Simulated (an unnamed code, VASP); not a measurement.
MnO2 in VASP and in the unnamed code

File INCAR:

```
SYSTEM = MnO2
ALGO = Normal ; EDIFF = 1E-6
ENCUT = 520 ; GGA = PS
ISIF = 2 ; ISMEAR = -1
ISPIN = 2 ; LASPH = .True.
LCHARG = .False. ; LDAU = .True.
LDAUJ = 0.9 0 ; LDAUL = 2 -1
LDAUPRINT = 1 ; LDAUTYPE = 1
LDAUU = 6.9 0 ; LMAXMIX = 4
LORBIT = 11 ; LREAL = .False.
LWAVE = .False. ; MAGMOM = 4 0 0
NBANDS = 24 ; NELM = 150
PREC = Accurate ; SIGMA = 0.1
```

KPOINTS

```
k-points
0
Gamma
  12 12 12
  0 0 0
```

Contents of POSCAR:

```
MnO2
1.0
    1.3791388291      0.7962458539      4.4257376858
   -1.3791388291      0.7962458539      4.4257376858
    0.0000000000     -1.5924917078      4.4257376858
Mn O
1 2
Direct
    0.0000000000      0.0000000000      0.0000000000
    0.2643640000      0.2643640000      0.2643640000
    0.7356360000      0.7356360000      0.7356360000
```

Input for the unnamed code:

```yaml
crystal:
  lattice:
    - [1.3791388290991426, 0.7962458539099551, 4.425737685754053]
    - [-1.3791388290991426, 0.7962458539099551, 4.425737685754053]
    - [0.0, -1.5924917078199101, 4.425737685754053]
  atoms:
    - { symbol: Mn, position: [0.0, 0.0, 0.0], spin: 4.0 }
    - { symbol: O, position: [0.264364, 0.264364, 0.264364] }
    - { symbol: O, position: [0.735636, 0.735636, 0.735636] }
basis:
  ecutwfc: 510.0
kpoints:
  mp_grid:
    grid: [12, 12, 12]
hamiltonian:
  xc: pbesol
  hubbard:
    - { species: Mn, l: d, u: 6.9, j: 0.9 }
magnetization:
  spin_polarized: true
scf:
  convergence:
    dr2_threshold: 1.0e-09
  occupations:
    method: fermi_dirac
output:
  stress: true
```

Alike in both runs: task single point; functional PBEsol; k mesh 12 × 12 × 12; collinear spin; Hubbard terms Mn d U = 6.9 eV, J = 0.9 eV.

|  | VASP | unnamed code |
| --- | --- | --- |
| version | VASP 6.6.1 | unnamed code |
| potentials or method | VASP PAW PBE potentials, release 64 (Mn_pv, O), cutoff 520 eV | plane waves, PAW |
| occupations | fermi-dirac, width 0.1 eV | fermi-dirac |
| valence electrons in the cell | 25 | 27 |

```tsv
	VASP	unnamed code	unnamed code less VASP
net moment per atom (μB)	1.00	1.00	0.000
size of the moment on the site where the two differ most (μB)	3.01	2.58	-0.437
```

VASP's potentials were made for PBE, not for PBEsol. Site moments also hang on the region over which each program counts them. The programs project onto different local orbitals, so the same U acts differently, and such runs can settle in different states. VASP's potentials hold 25 valence electrons a cell and the unnamed code's 27, so a difference there can come from the potentials and not from the codes. The unnamed code's warnings: stress scf threshold loose.
